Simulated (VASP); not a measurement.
Set up this calculation in VASP 6.6.1, as the native input.

* Task: single point
* Functional: PBE
* Potentials or basis: VASP PAW PBE potentials, release 64 (Bi_d, O)
* Cutoff: 600 eV
* k mesh: 4 × 4 × 4
* Occupations: gaussian, width 0.2 eV
* Spin: no spin polarisation
* Dipole correction: no
* Further INCAR settings: ALGO = Normal; EDIFF = 1e-06; NBANDS = 32

The structure of BiO5 lies in POSCAR:

```
BiO5
1.0
    0.0000000000      3.1612403664      3.1612403664
    3.1612403664      0.0000000000      3.1612403664
    3.1612403664      3.1612403664      0.0000000000
Bi O
1 5
Direct
    0.0000000000      0.0000000000      0.0000000000
    0.2500000000      0.2500000000      0.2500000000
    0.1252280793      0.6249239736      0.6249239736
    0.6249239736      0.6249239736      0.6249239736
    0.6249239736      0.1252280793      0.6249239736
    0.6249239736      0.6249239736      0.1252280793
```

The input as run:

INCAR

```
PREC = Accurate
ENCUT = 600
EDIFF = 1E-6
ISMEAR = 0
SIGMA = 0.2
LREAL = F
LASPH = T
NELM = 120
ALGO = Normal
ISIF = 2
LWAVE = F
LCHARG = F
GGA = PE
NBANDS = 32
GGA_COMPAT = F
```

KPOINTS

```
regular mesh
0
Gamma
  4 4 4
```

Potentials or basis: VASP PAW PBE potentials, release 64 (Bi_d, O).

Command:

```bash
$ cat potpaw_PBE.64/Bi_d/POTCAR potpaw_PBE.64/O/POTCAR > POTCAR
$ mpirun -np 1 vasp_std > vasp.out
```

Results of the run:

The pressure is 0.1 GPa and the largest force is 0.090 eV/Å.

Caveat: the k points lie up to 0.43 Å⁻¹ apart; an odd number of electrons without spin polarisation forces a metal; a magnetic or distorted state may lie lower.

It took 12 s on 1 thread of Intel(R) Xeon(R) 6975P-C (Granite Rapids) (shared host), peak memory 0.2 GiB.
